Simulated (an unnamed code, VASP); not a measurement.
## Two plane-wave programs on Zn

Contents of INCAR:

```
PREC = Accurate
ENCUT = 520
EDIFF = 1E-7
ISMEAR = 0
SIGMA = 0.15
LREAL = False
LASPH = True
NELM = 80
ALGO = Fast
ISIF = 2
LWAVE = False
LCHARG = False
NBANDS = 12
```

KPOINTS

```
Automatic mesh
0
Gamma
  22 22 22
```

File POSCAR:

```
Zn
1.0
   -1.1242872253      1.5600435951      1.5600435951
    1.5600435951     -1.1242872253      1.5600435951
    1.5600435951      1.5600435951     -1.1242872253
Zn
1
Direct
    0.0000000000      0.0000000000      0.0000000000
```

Input for the unnamed code:

```yaml
crystal:
  lattice:
    - [-1.1242872253, 1.5600435951, 1.5600435951]
    - [1.5600435951, -1.1242872253, 1.5600435951]
    - [1.5600435951, 1.5600435951, -1.1242872253]
  atoms:
    - { symbol: Zn, position: [0.0, 0.0, 0.0] }
basis:
  ecutwfc: 520.0
kpoints:
  mp_grid: { grid: [22, 22, 22] }
hamiltonian:
  xc: lda
  pseudopotentials: { kind: paw }
scf:
  occupations: { method: gaussian, width: 0.15 }
output:
  forces: true
  stress: true
  eigenvalues: true
```

Alike in both runs: task single point; functional LDA; k mesh 22 × 22 × 22; occupations gaussian, width 0.15 eV; no spin polarisation.

```csv
,VASP,unnamed code
version,VASP 6.6.1,unnamed code
potentials or method,"VASP PAW LDA potentials, release 64 (Zn)","scalar-relativistic, plane waves, PAW"
plane-wave cutoff (eV),520,520
valence electrons in the cell,12,12
```

```tsv
	VASP	unnamed code	unnamed code less VASP
gap on the k mesh at the Fermi level (eV)	none	none	-
pressure (GPa)	5.9	5.1	-0.76
traceless stress, the component that is largest in VASP (GPa)	-3.62	-3.51	+0.106
```

LDA's correlation is that of Perdew and Zunger in VASP and of Perdew and Wang (1992) in the unnamed code. A gap of «none» marks a metal or a gap that the smearing closes.

How long it took:

- unnamed code: 20 s of wall time on 1 thread of an Arm Neoverse N1, started by `dft run input.yaml --threads 1 --pin off --max-ram 2048MiB --backend cpu --events-out ev --progress --plain --runs-dir out`.

Each time is that of a single run on a host shared with other jobs, which can slow it. A run may also have computed things that aren't shown. The unnamed code was a development build. These times show the scale of the cost.
